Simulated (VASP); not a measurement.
Runs of VASP 6.6.1 on MgSe. The structure is that of space group Fm-3m (No. 225), or close to it. The cells are those of the table. 

```tsv
level	cell	k mesh	cutoff (eV)	gap on the mesh (eV)	pressure (GPa)
BLYP	a = 3.893 Å, angles 60.0°, 2 atoms	8 × 8 × 8	600	1.81	2.4
r2SCAN	a = 3.817 Å, angles 60.0°, 2 atoms	8 × 8 × 8	660	(b)	2.6
BLYP	a = 3.972 Å, angles 60.0°, 2 atoms	8 × 8 × 8	600	1.69	-1.1
BLYP	a = 3.998 Å, angles 60.0°, 2 atoms	8 × 8 × 8	600	1.65	-2.0
r2SCAN	a = 3.895 Å, angles 60.0°, 2 atoms	8 × 8 × 8	660	2.41	-1.5
BLYP	a = 3.920 Å, angles 60.0°, 2 atoms	8 × 8 × 8	600	1.77	1.1
r2SCAN	a = 3.861 Å, angles 60.0°, 2 atoms	8 × 8 × 8	660	2.45	0.1
PBE	a = 3.854 Å, angles 60.0°, 2 atoms	12 × 12 × 12	600	1.80	(a)
```

Alike in all rows: task single point; potentials or basis VASP PAW PBE potentials, release 64 (Mg, Se); no spin polarisation; smearing gaussian 0.05 eV.

Task: Fill in the values left out.

Result: (a) 1.9; (b) 2.51.

Caveats: the PAW data sets were made with another functional, which shifts forces and pressure a little (at least some runs).

A k mesh can miss the band edges, and the runs leave out spin-orbit coupling on Se.

Wall-clock times with 2 atoms in the input: BLYP single point (4 runs), 37 to 44 s each; PBE single point, 46 s; r2SCAN single point (3 runs), 2 to 2.5 min each. They ran on one MPI rank of Intel Xeon 8259CL. Launch command: `mpirun -np 1 vasp_std > vasp.out`. This isn't a like-for-like benchmark. The hosts were shared with other jobs, which can slow a run.
